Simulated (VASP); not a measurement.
## SrZrO2: single point with PBE

Crystal: SrZrO2.

```
CELL_PARAMETERS angstrom
1.68885 0.97506 5.72296
-1.68885 0.97506 5.72296
0.00000 -1.95012 5.72296
ATOMIC_POSITIONS crystal
Sr 0.50000 0.50000 0.50000
Zr 0.00000 0.00000 0.00000
O 0.73795 0.73795 0.73795
O 0.26205 0.26205 0.26205
```

```yaml
Program: VASP 6.6.1
Task: single point
Functional: PBE
Potentials_or_basis: VASP PAW PBE potentials, release 64 (Sr_sv, Zr_sv, O)
Cutoff: 600 eV
k_mesh: 5 × 5 × 5
Occupations: gaussian, width 0.15 eV
Spin: no spin polarisation
Dipole_correction: no
Further_INCAR_settings: ALGO = Normal; EDIFF = 1e-06; NBANDS = 25
```

```yaml
Pressure: 0.2 GPa
Largest_force: 0.021 eV/Å
Band_gap_on_the_k_mesh: zero (bands 17 and 18 overlap by 0.73 eV)
```

Forces on the atoms (eV/Å):
```
Sr   0.000  0.000  0.000
Zr   0.000  0.000  0.000
O    0.000  0.000 -0.021
O    0.000  0.000  0.021
```

Stress tensor (GPa, compression positive):
```
0.21 0.00 0.00
0.00 0.21 0.00
0.00 0.00 0.33
```

Levels at points of the mesh, in eV from the Fermi level:
| k point | band 14 | band 15 | band 16 | band 17 | band 18 | band 19 | band 20 | band 21 |
| --- | --- | --- | --- | --- | --- | --- | --- | --- |
| (0.00, 0.00, 0.00) | -4.82 | -4.82 | -4.79 | -0.14 | 0.33 | 0.33 | 0.55 | 2.09 |

Run time: 61 s on 1 thread of Intel Xeon 8481C (shared host), peak memory 0.34 GiB.

Caveat: the k points lie up to 0.44 Å⁻¹ apart, too coarse for converged energies and pressures of a metal.
